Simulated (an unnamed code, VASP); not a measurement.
## LiF: VASP beside the unnamed code

```
Li F
1.0
     2.84868    0.00000    0.00000
    -1.42434    2.46703    0.00000
     0.00000    0.00000    4.59663
Li F
2 2
Direct
  0.33333 0.66667 0.38398
  0.66667 0.33333 0.88398
  0.33333 0.66667 0.99102
  0.66667 0.33333 0.49102
```

Alike in both runs: task single point; functional LDA; k mesh 9 × 9 × 6; occupations gaussian, width 0.05 eV; no spin polarisation.

|  | VASP | unnamed code |
| --- | --- | --- |
| version | VASP 6.6.1 | unnamed code |
| potentials or method | VASP PAW LDA potentials, release 64 (Li_sv, F) | scalar-relativistic, plane waves, PAW |
| plane-wave cutoff (eV) | 520 | 520 |
| valence electrons in the cell | 20 | 20 |

|  | VASP | unnamed code | unnamed code less VASP |
| --- | --- | --- | --- |
| gap on the k mesh at the Fermi level (eV) | 8.71 | 8.73 | +0.018 |
| least direct gap on the mesh (eV) | 8.71 | 8.73 | +0.018 |
| rms of the force components (eV/Å) | 0.178 | 0.176 | -0.0021 |

LDA's correlation is that of Perdew and Zunger in VASP and of Perdew and Wang (1992) in the unnamed code. Atom by atom the forces differ by 0.002 eV/Å (rms over components).

Noted on VASP's run: the cutoff is under 1.25 times that of the potentials, so the pressure is a little rough.

Run times:

- unnamed code: 0.74 s of wall time on 1 thread of an AMD EPYC 9R45 (Zen 5), started by `dft run input.yaml --threads 1 --pin off --max-ram 2048MiB --backend cpu --events-out ev --progress --plain --runs-dir out`.

Each time is that of a single run on a shared host, so it is rough. A run may also have computed things that aren't shown. The unnamed code was a development build. These times show the scale of the cost.
